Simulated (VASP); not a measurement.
# SiO2 (P1) in VASP: further runs

SiO2 is run at these levels: LDA; tasks: single point.

Program: VASP 6.6.1. These are calculated values, not measurements. Logs are shortened: lines on timing, memory, paths and dates and some standing lists are left out, and cuts for length are marked.

**1. The cell of the first run**

The typed cell holds 6 atoms: a = 4.155 Å, b = 4.155 Å, c = 2.661 Å, α = 90.00°, β = 90.00°, γ = 90.00°.

**2. Single point, LDA (atom 3 (O) moved by +0.116 Å along [0 1 0] and -0.116 Å along [0 0 1])**

Input file INCAR:

```
PREC = Accurate ; ENCUT = 600
EDIFF = 1E-6 ; ISMEAR = 0
SIGMA = 0.05 ; LREAL = F
LASPH = T ; NELM = 120
ALGO = Normal ; ISIF = 2
LWAVE = F ; LCHARG = T
GGA = CA ; LELF = T
LVHAR = T ; NBANDS = 25
GGA_COMPAT = F
```

Input file KPOINTS:

```
regular mesh
0
Gamma
  6 6 8
```

Input file POSCAR:

```
SiO2
1.0
    4.1548619926      0.0000000000      0.0000000000
    0.0000000000      4.1548619926      0.0000000000
    0.0000000000      0.0000000000      2.6614337312
Si O
2 4
Direct
    0.5000000000      0.5000000000      0.5000000000
    0.0000000000      0.0000000000      0.0000000000
    0.6944352006      0.7223542988     -0.0435855301
    0.1944352006      0.8055647994      0.5000000000
    0.3055647994      0.3055647994      0.0000000000
    0.8055647994      0.1944352006      0.5000000000
```

Potentials or basis: VASP PAW LDA potentials, release 64 (Si, O).

On the command line:

```console
cat potpaw_LDA.64/Si/POTCAR potpaw_LDA.64/O/POTCAR > POTCAR
mpirun -np 1 vasp_std > vasp.out
```

OUTCAR:

```text
PREC = Accurate
   ENCUT = 600
   EDIFF = 1E-6
   ISMEAR = 0
   LREAL = F
   LASPH = T
   NELM = 120
   ISIF = 2
   GGA = CA

 ion  position               nearest neighbor table
   1  0.500  0.500  0.500-   3 1.73   5 1.75   5 1.75   6 1.80   4 1.80   3 1.90
   2  0.000  0.000  0.000-   3 1.72   4 1.75   6 1.75   4 1.75   6 1.75   5 1.80
   3  0.694  0.722  0.956-   2 1.72   1 1.73   1 1.90
   4  0.194  0.806  0.500-   2 1.75   2 1.75   1 1.80
   5  0.306  0.306  0.000-   1 1.75   1 1.75   2 1.80
   6  0.806  0.194  0.500-   2 1.75   2 1.75   1 1.80

  LATTYP: Found a simple tetragonal cell.
 ALAT       =     4.1548619926
 C/A-ratio  =     0.6405588768

  Lattice vectors:

 A1 = (   4.1548619926,   0.0000000000,   0.0000000000)
 A2 = (   0.0000000000,   4.1548619926,   0.0000000000)
 A3 = (   0.0000000000,   0.0000000000,   2.6614337312)

Analysis of symmetry for initial positions (statically):
=====================================================================
 Subroutine PRICEL returns:
 Original cell was already a primitive cell.

 Routine SETGRP: Setting up the symmetry group for a
 simple tetragonal supercell.

 Subroutine GETGRP returns: Found  1 space group operations
 (whereof  1 operations were pure point group operations)
 out of a pool of 16 trial point group operations.

The static configuration has the point symmetry C_1 .

Analysis of symmetry for dynamics (positions and initial velocities):
=====================================================================
 Subroutine PRICEL returns:
 Original cell was already a primitive cell.

 Routine SETGRP: Setting up the symmetry group for a
 simple tetragonal supercell.

 Subroutine GETGRP returns: Found  1 space group operations
 (whereof  1 operations were pure point group operations)
 out of a pool of 16 trial point group operations.

The dynamic configuration has the point symmetry C_1 .

 Subroutine INISYM returns: Found  1 space group operations
 (whereof  1 operations are pure point group operations),
 and found     1 'primitive' translations

----------------------------------------------------------------------------------------

                                     Primitive cell

  volume of cell :      45.9440

  direct lattice vectors                    reciprocal lattice vectors
     4.154861993  0.000000000  0.000000000     0.240681881  0.000000000  0.000000000
     0.000000000  4.154861993  0.000000000     0.000000000  0.240681881  0.000000000
     0.000000000  0.000000000  2.661433731     0.000000000  0.000000000  0.375737328

  length of vectors
     4.154861993  4.154861993  2.661433731     0.240681881  0.240681881  0.375737328

  position of ions in fractional coordinates (direct lattice)
     0.500000000  0.500000000  0.500000000
     0.000000000  0.000000000  0.000000000
     0.694435201  0.722354299  0.956414470
     0.194435201  0.805564799  0.500000000
     0.305564799  0.305564799  0.000000000
     0.805564799  0.194435201  0.500000000

  ion indices of the primitive-cell ions
   primitive index   ion index
                 1           1
                 2           2
                 3           3
                 4           4
                 5           5
                 6           6

----------------------------------------------------------------------------------------

 KPOINTS: regular mesh

Automatic generation of k-mesh.
 Grid dimensions read from file:
 generate k-points for:    6    6    8

 Generating k-lattice:

  Cartesian coordinates                     Fractional coordinates (reciprocal lattice)
     0.040113647  0.000000000  0.000000000     0.166666667  0.000000000  0.000000000
     0.000000000  0.040113647  0.000000000     0.000000000  0.166666667  0.000000000
     0.000000000  0.000000000  0.046967166     0.000000000  0.000000000  0.125000000

  Length of vectors
     0.040113647  0.040113647  0.046967166

  Shift w.r.t. Gamma in fractional coordinates (k-lattice)
     0.000000000  0.000000000  0.000000000

 Subroutine IBZKPT returns following result:
 ===========================================

 Found    148 irreducible k-points:

 Following reciprocal coordinates:
            Coordinates               Weight
  0.000000  0.000000  0.000000      1.000000
  0.166667  0.000000  0.000000      2.000000
  0.000000  0.166667  0.000000      2.000000
  0.333333  0.000000  0.000000      2.000000
  0.000000  0.333333  0.000000      2.000000
  0.500000  0.000000  0.000000      1.000000
[... 16 lines left out ...]
  0.000000  0.166667  0.125000      2.000000
 -0.166667  0.000000  0.125000      2.000000
 [... further k-points ...]
   k-points           NKPTS =    148   k-points in BZ     NKDIM =    148   number of bands    NBANDS=     25
   number of dos      NEDOS =    301   number of ions     NIONS =      6
   total plane-waves  NPLWV =  31104
   dimension x,y,z NGX =    36 NGY =   36 NGZ =   24
   dimension x,y,z NGXF=    72 NGYF=   72 NGZF=   48
   ions per type =               2   4
   NGX,Y,Z   is equivalent  to a cutoff of  14.40, 14.40, 14.99 a.u.
   NGXF,Y,Z  is equivalent  to a cutoff of  28.81, 28.81, 29.98 a.u.
 SYSTEM =  unknown system
   PREC   = accura    normal or accurate (medium, high low for compatibility)
   ISTART =      0    job   : 0-new  1-cont  2-samecut
   ICHARG =      2    charge: 1-file 2-atom 10-const
   ISPIN  =      1    spin polarized calculation?
   LNONCOLLINEAR =      F non collinear calculations
   LSORBIT =      F    spin-orbit coupling
   LASPH  =      T    aspherical Exc in radial PAW
   ENCUT  =  600.0 eV  44.10 Ry    6.64 a.u.   8.30  8.30  5.32*2*pi/ulx,y,z
   NELM   =    120;   NELMIN=  2; NELMDL= -5     # of ELM steps
   EDIFF  = 0.1E-05   stopping-criterion for ELM
   LREAL  =      F    real-space projection
   EDIFFG = 0.1E-04   stopping-criterion for IOM
   NSW    =      0    number of steps for IOM
   IBRION =     -1    ionic relax: 0-MD 1-quasi-New 2-CG
   NFREE  =      0    steps in history (QN), initial steepest desc. (CG)
   ISIF   =      2    stress and relaxation
   ISYM   =      2    0-nonsym 1-usesym 2-fastsym
   POTIM  = 0.5000    time-step for ionic-motion
   TEBEG  =    0.0;   TEEND  =   0.0 temperature during run
   PSTRESS=    0.0 pullay stress
   NELECT =      32.0000    total number of electrons
   NUPDOWN=      -1.0000    fix difference up-down
   EMIN   =  10.00;   EMAX   =-10.00  energy-range for DOS
   EFERMI =   0.00;   METHOD = LEGACY
   ISMEAR =     0;   SIGMA  =   0.05  broadening in eV -4-tet -1-fermi 0-gaus
   EFERMI_NEDOS =   21; number of points for ismear=-14 and -15
   IALGO  =     38    algorithm
   IMIX   =      4    mixing-type and parameters
     AMIX     =   0.40;   BMIX     =  1.00
     AMIX_MAG =   1.60;   BMIX_MAG =  1.00
  volume/ion in A,a.u.               =       7.66        51.67
  Fermi-wavevector in a.u.,A,eV,Ry     =   1.451160  2.742294 28.652025  2.105864
  Thomas-Fermi vector in A             =   2.568689
   LORBIT       =      0    0 simple, 1 ext, 2 COOP (PROOUT), +10 PAW based schemes
   GGA     = CA    functional components
   LHFCALC =     F    Hartree Fock is set to
   AEXX    =    0.0000 exact exchange contribution
   IVDW    =     0    specifies the selected vdW correction
   LEPSILON=     F    determine dielectric tensor
   LRPA    =     F    only Hartree local field effects (RPA)
 non-spin polarized calculation
 Gauss-broadening in eV      SIGMA  =   0.05
  energy-cutoff  :      600.00
  volume of cell :       45.94
 maximum number of plane-waves:      1556
 NGX is ok and might be reduce to    36
   NGX = 17   NGY = 17   NGZ = 11

 number of electron      31.9999998 magnetization

 Free energy of the ion-electron system (eV)
  ---------------------------------------------------
  ext. energy  EPLUGINS =         0.00000000
  ---------------------------------------------------
  free energy    TOTEN  =       -51.72882966 eV

  energy without entropy =      -51.72882966  energy(sigma->0) =      -51.72882966

 E-fermi :   8.6768     XC(G=0): -12.8077

 val. band max:        8.3631230789   @ k =   0.0000   0.0000   0.0000
 cond. band min:      13.9198589184   @ k =   0.0000   0.0000   0.0000
 fundamental gap:      5.5567358394
 Fermi energy:         8.6768055579

 k-point     1 :       0.0000    0.0000    0.0000
  band No.  band energies     occupation
      1     -14.2395      2.00000
      2     -10.5900      2.00000
      3     -10.4174      2.00000
      4      -9.9294      2.00000
      5      -2.9239      2.00000
      6       1.4501      2.00000
[... 17 lines left out ...]
     24      23.0978      0.00000
     25      23.5873      0.00000

 k-point     2 :       0.1667    0.0000    0.0000
  band No.  band energies     occupation
      1     -14.0877      2.00000
      2     -11.1207      2.00000
      3     -10.4044      2.00000
      4      -9.6741      2.00000
      5      -2.7123      2.00000
      6       0.9656      2.00000
[... 17 lines left out ...]
     24      22.1772      0.00000
     25      23.7104      0.00000

 k-point     3 :       0.0000    0.1667    0.0000
  band No.  band energies     occupation
      1     -14.0889      2.00000
      2     -11.1347      2.00000
      3     -10.3677      2.00000
      4      -9.6933      2.00000
      5      -2.7088      2.00000
      6       0.8522      2.00000
[... 17 lines left out ...]
     24      22.3932      0.00000
     25      23.4088      0.00000

 k-point     4 :       0.3333    0.0000    0.0000
  band No.  band energies     occupation
      1     -13.6438      2.00000
      2     -12.0488      2.00000
      3     -10.1814      2.00000
      4      -9.6356      2.00000
      5      -2.1254      2.00000
      6      -0.1616      2.00000
[... 17 lines left out ...]
     24      21.8990      0.00000
     25      22.8695      0.00000

 k-point     5 :       0.0000    0.3333    0.0000
  band No.  band energies     occupation
      1     -13.6502      2.00000
      2     -12.0471      2.00000
      3     -10.1525      2.00000
      4      -9.6501      2.00000
      5      -2.1303      2.00000
      6      -0.2494      2.00000
[... 17 lines left out ...]
     24      22.0873      0.00000
     25      22.6713      0.00000

 k-point     6 :       0.5000    0.0000    0.0000
  band No.  band energies     occupation
      1     -13.0069      2.00000
      2     -12.8699      2.00000
      3      -9.9419      2.00000
      4      -9.8024      2.00000
      5      -1.3565      2.00000
      6      -1.1297      2.00000
[... 17 lines left out ...]
     24      21.7364      0.00000
     25      22.6458      0.00000
[... 393 lines left out ...]
 k-point    21 :       0.0000    0.0000    0.1250
  band No.  band energies     occupation
      1     -14.0254      2.00000
      2     -10.4856      2.00000
      3     -10.3065      2.00000
      4      -9.9086      2.00000
      5      -2.8360      2.00000
      6       1.6016      2.00000
[... 17 lines left out ...]
     24      22.8679      0.00000
     25      23.2306      0.00000

 k-point    22 :       0.1667    0.0000    0.1250
  band No.  band energies     occupation
      1     -13.8773      2.00000
      2     -10.9839      2.00000
      3     -10.2998      2.00000
      4      -9.6760      2.00000
      5      -2.5864      2.00000
      6       1.1295      2.00000
[... 17 lines left out ...]
     24      22.0128      0.00000
     25      23.1178      0.00000

 k-point    23 :       0.0000    0.1667    0.1250
  band No.  band energies     occupation
      1     -13.8787      2.00000
      2     -10.9956      2.00000
      3     -10.2638      2.00000
      4      -9.6968      2.00000
      5      -2.5849      2.00000
      6       1.0199      2.00000
[... 17 lines left out ...]
     24      22.1956      0.00000
     25      22.5660      0.00000

 k-point    24 :      -0.1667    0.0000    0.1250
  band No.  band energies     occupation
      1     -13.8755      2.00000
      2     -11.0089      2.00000
      3     -10.3012      2.00000
      4      -9.6403      2.00000
      5      -2.6059      2.00000
      6       1.0475      2.00000
[... 17 lines left out ...]
     24      22.3120      0.00000
     25      22.9537      0.00000

 [... further k-points ...]

------------------------ aborting loop because EDIFF is reached ----------------------------------------

  FORCE on cell =-STRESS in cart. coord.  units (eV):
  Direction    XX          YY          ZZ          XY          YZ          ZX
  --------------------------------------------------------------------------------------
  -------------------------------------------------------------------------------------
  Total        0.3268857     -0.3924395      0.7111794      0.2740582     -0.0604617      0.0181827
  in kB       11.3992866    -13.6853032     24.8005259      9.5570639     -2.1084431      0.6340734
  external PRESSURE =       7.5048364 kB  Pullay stress =       0.0000000 kB

 VOLUME and BASIS-vectors are now :
 -----------------------------------------------------------------------------
  energy-cutoff  :      600.00
  volume of cell :       45.94
      direct lattice vectors                 reciprocal lattice vectors
     4.154861993  0.000000000  0.000000000     0.240681881  0.000000000  0.000000000
     0.000000000  4.154861993  0.000000000     0.000000000  0.240681881  0.000000000
     0.000000000  0.000000000  2.661433731     0.000000000  0.000000000  0.375737328

 POSITION                                       TOTAL-FORCE (eV/Angst)
 -----------------------------------------------------------------------------------
      2.07743      2.07743      1.33072         0.263745      0.581975     -0.704796
      0.00000      0.00000      0.00000         0.278653      0.233632     -0.099229
      2.88528      3.00128      2.54543        -1.080260     -2.406735      1.817230
      0.80785      3.34701      1.33072         0.070651     -0.035948     -0.509696
      1.26958      1.26958      0.00000         0.476742      0.480959      0.007390
      3.34701      0.80785      1.33072        -0.009531      1.146117     -0.510899
 -----------------------------------------------------------------------------------
    total drift:                                0.000164      0.000235     -0.000318

  FREE ENERGIE OF THE ION-ELECTRON SYSTEM (eV)
  ---------------------------------------------------
  free  energy   TOTEN  =       -51.7288296581 eV

  energy  without entropy=      -51.7288296581  energy(sigma->0) =      -51.72882966
```

It took 4.1 min on 1 thread of Intel Xeon 8259CL, shared host; peak memory 0.27 GiB.

Results:

```yaml
Free_energy: -51.7288 eV
Pressure: 0.8 GPa
Largest_force: 3.203 eV/Å
Band_gap_on_the_k_mesh: 5.56 eV
```

Forces in eV/Å, atoms in the order of the input:
```
Si   0.264  0.582 -0.705
Si   0.279  0.234 -0.099
O   -1.080 -2.407  1.817
O    0.071 -0.036 -0.510
O    0.477  0.481  0.007
O   -0.010  1.146 -0.511
```

Stress tensor (GPa, compression positive):
```
 1.14  0.96  0.06
 0.96 -1.37 -0.21
 0.06 -0.21  2.48
```

Levels at points of the mesh, in eV from the valence-band top:
| k point | band 14 | band 15 | band 16 | band 17 | band 18 | band 19 |
| --- | --- | --- | --- | --- | --- | --- |
| (0.00, 0.00, 0.00) | -0.96 | -0.94 | 0.00 | 5.56 | 6.54 | 8.14 |
| (0.50, 0.00, 0.00) | -2.52 | -1.21 | -1.01 | 7.42 | 7.86 | 8.60 |
| (0.00, 0.50, 0.00) | -2.48 | -1.20 | -0.88 | 7.46 | 7.76 | 8.68 |
| (0.50, 0.50, 0.00) | -2.78 | -2.52 | -2.27 | 7.12 | 7.65 | 9.63 |
| (0.00, 0.00, 0.50) | -3.22 | -2.74 | -2.59 | 8.34 | 9.33 | 11.63 |
| (0.50, 0.00, 0.50) | -2.24 | -1.96 | -1.80 | 8.07 | 8.61 | 9.74 |
| (0.00, 0.50, 0.50) | -2.32 | -1.94 | -1.69 | 7.96 | 8.91 | 9.53 |
| (0.50, 0.50, 0.50) | -1.69 | -1.63 | -1.61 | 6.54 | 7.02 | 10.72 |

Caveat: the cell differs from its parent crystal (atom 3 (O) moved by +0.116 Å along [0 1 0] and -0.116 Å along [0 0 1]); forces of over 1 eV/Å act on the atoms, so gaps and moduli don't describe the material at rest. A k mesh can miss the band edges.

[end of part 1 of 2]
